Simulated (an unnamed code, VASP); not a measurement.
Al3GaN4 in VASP and in the unnamed code

```
CELL_PARAMETERS angstrom
3.14201 0.00000 0.00000
0.00000 3.14201 0.00000
0.00000 0.00000 8.85999
ATOMIC_POSITIONS crystal
Al 0.50000 0.50000 0.25417
Al 0.00000 0.00000 0.50000
Al 0.50000 0.50000 0.74583
Ga 0.00000 0.00000 0.00000
N 0.50000 0.00000 0.13279
N 0.00000 0.50000 0.37697
N 0.50000 0.00000 0.62303
N 0.00000 0.50000 0.86721
```

Alike in both runs: functional PBE; k mesh 8 × 8 × 4; occupations gaussian, width 0.02 eV; no spin polarisation.

The unnamed code relaxed the structure, and its values are those at the end. VASP's run is a single point on that final structure, the one shown.

|  | VASP | unnamed code |
| --- | --- | --- |
| version | VASP 6.6.1 | unnamed code |
| potentials or method | VASP PAW PBE potentials, release 64 (Al, Ga_d, N), cutoff 520 eV | scalar-relativistic, plane waves, PAW |
| valence electrons in the cell | 42 | 42 |

|  | VASP | unnamed code | unnamed code less VASP |
| --- | --- | --- | --- |
| gap on the k mesh at the Fermi level (eV) | 3.22 | 3.21 | -0.008 |
| least direct gap on the mesh (eV) | 3.22 | 3.21 | -0.008 |
| pressure (GPa) | -0.2 | 0.0 | +0.18 |
| rms of the force components (eV/Å) | 0.007 | 0.001 | -0.0064 |

With one functional, cell and mesh, what is left measures potentials, basis and numerics.

How long it took:

|  | VASP | unnamed code |
| --- | --- | --- |
| wall time | not given | 35 s |
| run on | 1 core | 1 thread |
| processor | Intel Xeon 6975P-C | Intel Xeon at 2.7 GHz |
| launch command | `mpirun -np 1 vasp_std > vasp.out` | `dft run input.yaml --threads 1 --pin off --max-ram 2560MiB --backend cpu --events-out ev --progress --plain --runs-dir out` |

Each time is that of a single run on a host shared with other jobs, which can slow it. The unnamed code's time covers its whole relaxation, of 3 steps. The unnamed code was a development build.
